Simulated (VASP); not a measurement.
# Sb (R-3m) in VASP: further runs

The runs below take Sb through single point, relaxation of cell and atoms, with PBEsol.

Everything below comes from runs of VASP 6.6.1. Logs are shortened: lines on timing, memory, paths and dates and some standing lists are left out, and cuts for length are marked.

## Step 1: The cell of the first run

It takes space group R-3m (No. 166, trigonal). The conventional cell has a = 4.325 Å, b = 4.325 Å, c = 11.064 Å, α = 90.00°, β = 90.00°, γ = 120.00°. Sb (site symmetry 3m) has 6 Sb at 2.92 to 3.31 Å within 3.8 Å.

## Step 2: Single point, PBEsol

Input file INCAR:

```
SYSTEM = Sb
PREC = Accurate ; ENCUT = 520
EDIFF = 1E-6 ; ISMEAR = -1
SIGMA = 0.05 ; LREAL = .FALSE.
LASPH = .TRUE. ; NELM = 100
ALGO = Normal ; ISIF = 2
LWAVE = .FALSE. ; LCHARG = .FALSE.
GGA = PS ; NBANDS = 12
```

Input file KPOINTS:

```
Automatic mesh
0
G
  8 8 8
  0 0 0
```

Input file POSCAR:

```
Sb
1.0
    2.1624420867      1.2484865209      3.6878567619
   -2.1624420867      1.2484865209      3.6878567619
    0.0000000000     -2.4969730418      3.6878567619
Sb
2
Direct
    0.7647331581      0.7647331581      0.7647331581
    0.2352668419      0.2352668419      0.2352668419
```

Potentials or basis: VASP PAW PBE potentials, release 64 (Sb).

On the command line:

```sh
$ cat potpaw_PBE.64/Sb/POTCAR > POTCAR
$ mpirun -np 1 vasp_std > vasp.out
```

OUTCAR:

```text
SYSTEM = Sb
   PREC = Accurate
   ENCUT = 520
   EDIFF = 1E-6
   ISMEAR = -1
   LREAL = .FALSE.
   LASPH = .TRUE.
   NELM = 100
   ISIF = 2
   GGA = PS

 ion  position               nearest neighbor table
   1  0.765  0.765  0.765-   2 2.92   2 2.92   2 2.92   2 3.31   2 3.31   2 3.31
   2  0.235  0.235  0.235-   1 2.92   1 2.92   1 2.92   1 3.31   1 3.31   1 3.31

  LATTYP: Found a trigonal (rhomboedric) cell.
 ALAT       =     4.4536683607
 COS(alpha) =     0.5284983496

  Lattice vectors:

 A1 = (   2.1624420867,   1.2484865209,   3.6878567619)
 A2 = (  -2.1624420867,   1.2484865209,   3.6878567619)
 A3 = (   0.0000000000,  -2.4969730418,   3.6878567619)

Analysis of symmetry for initial positions (statically):
=====================================================================
 Subroutine PRICEL returns:
 Original cell was already a primitive cell.

 Routine SETGRP: Setting up the symmetry group for a
 trigonal (rhombohedral) supercell.

 Subroutine GETGRP returns: Found 12 space group operations
 (whereof 12 operations were pure point group operations)
 out of a pool of 12 trial point group operations.

The static configuration has the point symmetry D_3d.

Analysis of symmetry for dynamics (positions and initial velocities):
=====================================================================
 Subroutine PRICEL returns:
 Original cell was already a primitive cell.

 Routine SETGRP: Setting up the symmetry group for a
 trigonal (rhombohedral) supercell.

 Subroutine GETGRP returns: Found 12 space group operations
 (whereof 12 operations were pure point group operations)
 out of a pool of 12 trial point group operations.

The dynamic configuration has the point symmetry D_3d.

 Subroutine INISYM returns: Found 12 space group operations
 (whereof 12 operations are pure point group operations),
 and found     1 'primitive' translations

----------------------------------------------------------------------------------------

                                     Primitive cell

  volume of cell :      59.7384

  direct lattice vectors                    reciprocal lattice vectors
     2.162442087  1.248486521  3.687856762     0.231220065  0.133494967  0.090386735
    -2.162442087  1.248486521  3.687856762    -0.231220065  0.133494967  0.090386735
     0.000000000 -2.496973042  3.687856762     0.000000000 -0.266989934  0.090386735

  length of vectors
     4.453668361  4.453668361  4.453668361     0.281874771  0.281874771  0.281874771

  position of ions in fractional coordinates (direct lattice)
     0.764733158  0.764733158  0.764733158
     0.235266842  0.235266842  0.235266842

  ion indices of the primitive-cell ions
   primitive index   ion index
                 1           1
                 2           2

----------------------------------------------------------------------------------------

 KPOINTS: Automatic mesh

Automatic generation of k-mesh.
 Grid dimensions read from file:
 generate k-points for:    8    8    8

 Generating k-lattice:

  Cartesian coordinates                     Fractional coordinates (reciprocal lattice)
     0.028902508  0.016686871  0.011298342     0.125000000 -0.000000000  0.000000000
    -0.028902508  0.016686871  0.011298342    -0.000000000  0.125000000  0.000000000
     0.000000000 -0.033373742  0.011298342     0.000000000  0.000000000  0.125000000

  Length of vectors
     0.035234346  0.035234346  0.035234346

  Shift w.r.t. Gamma in fractional coordinates (k-lattice)
     0.000000000  0.000000000  0.000000000

 Subroutine IBZKPT returns following result:
 ===========================================

 Found     65 irreducible k-points:

 Following reciprocal coordinates:
            Coordinates               Weight
  0.000000  0.000000  0.000000      1.000000
  0.125000 -0.000000  0.000000      6.000000
  0.250000 -0.000000  0.000000      6.000000
  0.375000 -0.000000 -0.000000      6.000000
  0.500000 -0.000000  0.000000      3.000000
  0.125000  0.125000  0.000000      6.000000
[... 16 lines left out ...]
  0.250000  0.125000  0.125000      6.000000
  0.375000  0.125000  0.125000      6.000000
 [... further k-points ...]
   k-points           NKPTS =     65   k-points in BZ     NKDIM =     65   number of bands    NBANDS=     12
   number of dos      NEDOS =    301   number of ions     NIONS =      2
   total plane-waves  NPLWV =  46656
   dimension x,y,z NGX =    36 NGY =   36 NGZ =   36
   dimension x,y,z NGXF=    72 NGYF=   72 NGZF=   72
   ions per type =               2
   NGX,Y,Z   is equivalent  to a cutoff of  13.44, 13.44, 13.44 a.u.
   NGXF,Y,Z  is equivalent  to a cutoff of  26.88, 26.88, 26.88 a.u.
 SYSTEM =  Sb
   PREC   = accura    normal or accurate (medium, high low for compatibility)
   ISTART =      0    job   : 0-new  1-cont  2-samecut
   ICHARG =      2    charge: 1-file 2-atom 10-const
   ISPIN  =      1    spin polarized calculation?
   LNONCOLLINEAR =      F non collinear calculations
   LSORBIT =      F    spin-orbit coupling
   LASPH  =      T    aspherical Exc in radial PAW
   ENCUT  =  520.0 eV  38.22 Ry    6.18 a.u.   8.28  8.28  8.28*2*pi/ulx,y,z
   NELM   =    100;   NELMIN=  2; NELMDL= -5     # of ELM steps
   EDIFF  = 0.1E-05   stopping-criterion for ELM
   LREAL  =      F    real-space projection
   EDIFFG = 0.1E-04   stopping-criterion for IOM
   NSW    =      0    number of steps for IOM
   IBRION =     -1    ionic relax: 0-MD 1-quasi-New 2-CG
   NFREE  =      0    steps in history (QN), initial steepest desc. (CG)
   ISIF   =      2    stress and relaxation
   ISYM   =      2    0-nonsym 1-usesym 2-fastsym
   POTIM  = 0.5000    time-step for ionic-motion
   TEBEG  =    0.0;   TEEND  =   0.0 temperature during run
   PSTRESS=    0.0 pullay stress
   NELECT =      10.0000    total number of electrons
   NUPDOWN=      -1.0000    fix difference up-down
   EMIN   =  10.00;   EMAX   =-10.00  energy-range for DOS
   EFERMI =   0.00;   METHOD = LEGACY
   ISMEAR =    -1;   SIGMA  =   0.05  broadening in eV -4-tet -1-fermi 0-gaus
   EFERMI_NEDOS =   21; number of points for ismear=-14 and -15
   IALGO  =     38    algorithm
   IMIX   =      4    mixing-type and parameters
     AMIX     =   0.40;   BMIX     =  1.00
     AMIX_MAG =   1.60;   BMIX_MAG =  1.00
  volume/ion in A,a.u.               =      29.87       201.57
  Fermi-wavevector in a.u.,A,eV,Ry     =   0.902243  1.704992 11.075725  0.814043
  Thomas-Fermi vector in A             =   2.025423
   LORBIT       =      0    0 simple, 1 ext, 2 COOP (PROOUT), +10 PAW based schemes
   GGA     = PS    functional components
   LHFCALC =     F    Hartree Fock is set to
   AEXX    =    0.0000 exact exchange contribution
   IVDW    =     0    specifies the selected vdW correction
   LEPSILON=     F    determine dielectric tensor
   LRPA    =     F    only Hartree local field effects (RPA)
 non-spin polarized calculation
  energy-cutoff  :      520.00
  volume of cell :       59.74
 maximum number of plane-waves:      1622
 NGX is ok and might be reduce to    36

 number of electron      10.0000000 magnetization

 Free energy of the ion-electron system (eV)
  ---------------------------------------------------
  ext. energy  EPLUGINS =         0.00000000
  ---------------------------------------------------
  free energy    TOTEN  =        -9.12435019 eV

  energy without entropy =       -9.12173855  energy(sigma->0) =       -9.12304437

 E-fermi :   7.2655     XC(G=0):  -9.7201

 val. band max:        7.2285321220   @ k =   0.3750   0.2500   0.2500
 cond. band min:       7.2831297041   @ k =   0.3750   0.1250   0.1250
 fundamental gap:      0.0545975821
 Fermi energy:         7.2654508247

 k-point     1 :       0.0000    0.0000    0.0000
  band No.  band energies     occupation
      1      -5.5151      2.00000
      2       2.5183      2.00000
      3       5.2894      2.00000
      4       5.4126      2.00000
      5       5.4126      2.00000
      6       9.4974      0.00000
      7      10.0337      0.00000
      8      10.0337      0.00000
      9      12.1862      0.00000
     10      12.1862      0.00000
     11      12.3762      0.00000
     12      13.7247      0.00000

 k-point     2 :       0.1250   -0.0000    0.0000
  band No.  band energies     occupation
      1      -5.3421      2.00000
      2       1.7450      2.00000
      3       5.3144      2.00000
      4       5.3908      2.00000
      5       5.7720      2.00000
      6       9.2889      0.00000
      7       9.5741      0.00000
      8       9.5747      0.00000
      9      11.7311      0.00000
     10      12.2244      0.00000
     11      12.3151      0.00000
     12      14.8438      0.00000

 k-point     3 :       0.2500   -0.0000    0.0000
  band No.  band energies     occupation
      1      -4.8275      2.00000
      2       0.2393      2.00000
      3       5.3652      2.00000
      4       5.3681      2.00000
      5       6.2463      2.00000
      6       8.5057      0.00000
      7       8.6492      0.00000
      8       8.6494      0.00000
      9      12.1305      0.00000
     10      12.8186      0.00000
     11      13.1692      0.00000
     12      16.9746      0.00000

 k-point     4 :       0.3750   -0.0000   -0.0000
  band No.  band energies     occupation
      1      -3.9920      2.00000
      2      -1.3255      2.00000
      3       5.3959      2.00000
      4       5.5078      2.00000
      5       6.5826      2.00000
      6       7.6208      0.00164
      7       7.8258      0.00003
      8       7.8815      0.00001
      9      13.4698      0.00000
     10      14.2516      0.00000
     11      14.6405      0.00000
     12      17.4734      0.00000

 k-point     5 :       0.5000   -0.0000    0.0000
  band No.  band energies     occupation
      1      -3.1101      2.00000
      2      -2.4678      2.00000
      3       5.4282      2.00000
      4       5.6193      2.00000
      5       6.9436      1.99680
      6       7.0316      1.98158
      7       7.4622      0.03835
      8       7.5815      0.00359
      9      15.0128      0.00000
     10      15.7452      0.00000
     11      16.2147      0.00000
     12      16.2314      0.00000
[... 228 lines left out ...]
      1      -3.1070      2.00000
      2      -0.6847      2.00000
      3       1.6844      2.00000
      4       3.4834      2.00000
      5       3.5070      2.00000
      6       8.7709      0.00000
      7      12.2949      0.00000
      8      12.7251      0.00000
      9      14.3424      0.00000
     10      16.0539      0.00000
     11      17.2902      0.00000
     12      17.9901      0.00000

 k-point    22 :       0.1250    0.1250    0.1250
  band No.  band energies     occupation
      1      -5.3645      2.00000
      2       1.7082      2.00000
      3       5.4450      2.00000
      4       5.4450      2.00000
      5       5.7931      2.00000
      6       9.3345      0.00000
      7       9.5026      0.00000
      8       9.5026      0.00000
      9      11.9894      0.00000
     10      12.4036      0.00000
     11      12.4036      0.00000
     12      14.6503      0.00000

 k-point    23 :       0.2500    0.1250    0.1250
  band No.  band energies     occupation
      1      -5.0941      2.00000
      2       0.9313      2.00000
      3       4.4840      2.00000
      4       5.8138      2.00000
      5       6.7145      1.99997
      6       8.3997      0.00000
      7       8.4015      0.00000
      8      10.3079      0.00000
      9      11.8973      0.00000
     10      12.3823      0.00000
     11      13.3689      0.00000
     12      14.6879      0.00000

 k-point    24 :       0.3750    0.1250    0.1250
  band No.  band energies     occupation
      1      -4.4907      2.00000
      2      -0.3191      2.00000
      3       3.9345      2.00000
      4       5.8154      2.00000
      5       7.2831      0.82503
      6       7.4684      0.03396
      7       7.7569      0.00011
      8      10.3839      0.00000
      9      12.1517      0.00000
     10      13.1021      0.00000
     11      14.6755      0.00000
     12      16.1158      0.00000

 [... further k-points ...]
[... 5 lines left out ...]
  --------------------------------------------------------------------------------------
  -------------------------------------------------------------------------------------
  Total        0.0679240      0.0679240      0.0504242      0.0000000      0.0000000     -0.0000000
  in kB        1.8217139      1.8217139      1.3523711      0.0000000      0.0000000     -0.0000000
  external PRESSURE =       1.6652663 kB  Pullay stress =       0.0000000 kB

 VOLUME and BASIS-vectors are now :
 -----------------------------------------------------------------------------
  energy-cutoff  :      520.00
  volume of cell :       59.74
      direct lattice vectors                 reciprocal lattice vectors
     2.162442087  1.248486521  3.687856762     0.231220065  0.133494967  0.090386735
    -2.162442087  1.248486521  3.687856762    -0.231220065  0.133494967  0.090386735
     0.000000000 -2.496973042  3.687856762     0.000000000 -0.266989934  0.090386735

 POSITION                                       TOTAL-FORCE (eV/Angst)
 -----------------------------------------------------------------------------------
      0.00000      0.00000      8.46068         0.000000      0.000000     -0.047740
      0.00000      0.00000      2.60289         0.000000     -0.000000      0.047740
 -----------------------------------------------------------------------------------
    total drift:                                0.000000      0.000000      0.000000

  FREE ENERGIE OF THE ION-ELECTRON SYSTEM (eV)
  ---------------------------------------------------
  free  energy   TOTEN  =        -9.1243501942 eV

  energy  without entropy=       -9.1217385464  energy(sigma->0) =       -9.12304437
```

Wall time 26 s (1 thread of AMD EPYC 9R45 (Zen 5), shared host); peak memory 0.18 GiB.

What came out:

- Free energy: -9.1244 eV
- Pressure: 0.2 GPa
- Largest force: 0.048 eV/Å
- Band gap on the k mesh: zero (bands 5 and 6 overlap by 0.25 eV)

Forces in eV/Å, atoms in the order of the input:
```
Sb   0.000  0.000 -0.048
Sb   0.000  0.000  0.048
```

Caveat: the PAW data sets were made with another functional, which shifts forces and pressure a little; spin-orbit coupling is left out, which moves the levels of the heavy elements.

## Step 3: Relaxation of cell and atoms, PBEsol

This run uses another cell than the first one, of 30.21 Å³/atom.

Input file INCAR:

```
  ALGO = Normal
  EDIFF = 1E-6
  EDIFFG = -0.005
  ENCUT = 600
  GGA = PS
  IBRION = 2
  ISIF = 3
  ISMEAR = -1
  LASPH = True
  LCHARG = False
  LREAL = False
  LWAVE = False
  NELM = 80
  NSW = 80
  PREC = Accurate
  SIGMA = 0.05
```

Input file KPOINTS:

```
k-points
0
Gamma
  8 8 8
```

Input file POSCAR:

```
Sb
1.0
    2.1542000000      1.2437279499      3.7580000000
   -2.1542000000      1.2437279499      3.7580000000
    0.0000000000     -2.4874558998      3.7580000000
Sb
2
Direct
    0.7665100000      0.7665100000      0.7665100000
    0.2334900000      0.2334900000      0.2334900000
```

Potentials or basis: VASP PAW PBE potentials, release 64 (Sb).

On the command line:

```sh
$ cat potpaw_PBE.64/Sb/POTCAR > POTCAR
$ mpirun -np 1 vasp_std > vasp.out
```

Wall time 88 s (1 thread of AMD EPYC 9R45 (Zen 5), shared host); peak memory 0.19 GiB.

The run converged. Its results:

- Free energy: -9.1247 eV
- Relaxed volume: 29.87 Å³/atom
- Relaxed cell: a = 4.451 Å, b = 4.451 Å, c = 4.451 Å, α = 58.17°, β = 58.17°, γ = 58.17°
- Space group after relaxing (to 0.1 Å): R-3m (No. 166)
- Energy gained by relaxing: 2.8 meV/atom
- Ionic steps: 8
- Pressure after relaxing: 0.0 GPa
- Largest force after relaxing: 0.003 eV/Å
- Band gap on the k mesh: zero (bands 5 and 6 overlap by 0.25 eV)

Forces in eV/Å, atoms in the order of the input:
```
Sb   0.000  0.000  0.003
Sb   0.000  0.000 -0.003
```

Step by step:
| step | energy change (eV) | largest force (eV/Å) | pressure (GPa) | volume (Å³) |
| --- | --- | --- | --- | --- |
| 1 | 0.0000 | 0.1571 | 0.20 | 60.41 |
| 2 | -0.0022 | 0.0594 | -0.37 | 60.74 |
| 3 | -0.0023 | 0.0344 | -0.52 | 60.83 |
| 4 | -0.0040 | 0.0215 | -0.36 | 60.47 |
| 5 | -0.0055 | 0.0015 | -0.06 | 59.87 |
| 6 | -0.0055 | 0.0037 | 0.02 | 59.71 |
| 7 | -0.0055 | 0.0032 | 0.01 | 59.73 |
| 8 | -0.0055 | 0.0033 | 0.01 | 59.75 |

Final structure:
```cif
data_structure
_symmetry_space_group_name_H-M 'P 1'
_symmetry_Int_Tables_number 1
_cell_length_a 4.4512
_cell_length_b 4.4512
_cell_length_c 4.4512
_cell_angle_alpha 58.169
_cell_angle_beta 58.169
_cell_angle_gamma 58.169
_cell_volume 59.75
loop_
_atom_site_label
_atom_site_type_symbol
_atom_site_fract_x
_atom_site_fract_y
_atom_site_fract_z
_atom_site_occupancy
Sb1 Sb 0.76421 0.76421 0.76421 1
Sb2 Sb 0.23579 0.23579 0.23579 1
```

Levels at points of the mesh, in eV from the Fermi level:
```tsv
k point	band 1	band 2	band 3	band 4	band 5	band 6	band 7	band 8	band 9
(0.00, 0.00, 0.00)	-12.76	-4.75	-1.97	-1.84	-1.84	2.28	2.79	2.79	4.91
(0.50, 0.00, 0.00)	-10.35	-9.73	-1.79	-1.61	-0.33	-0.22	0.19	0.28	7.78
(0.50, 0.50, 0.00)	-10.36	-7.93	-5.59	-3.78	-3.75	1.53	5.03	5.44	7.08
(0.50, 0.50, 0.50)	-11.03	-9.15	-1.29	-1.29	-0.53	-0.07	-0.07	0.90	7.21
```

Caveat: the PAW data sets were made with another functional, which shifts forces and pressure a little; spin-orbit coupling is left out, which moves the levels of the heavy elements.

The gap in the log of VASP goes by the Fermi energy; the results here count the filled bands.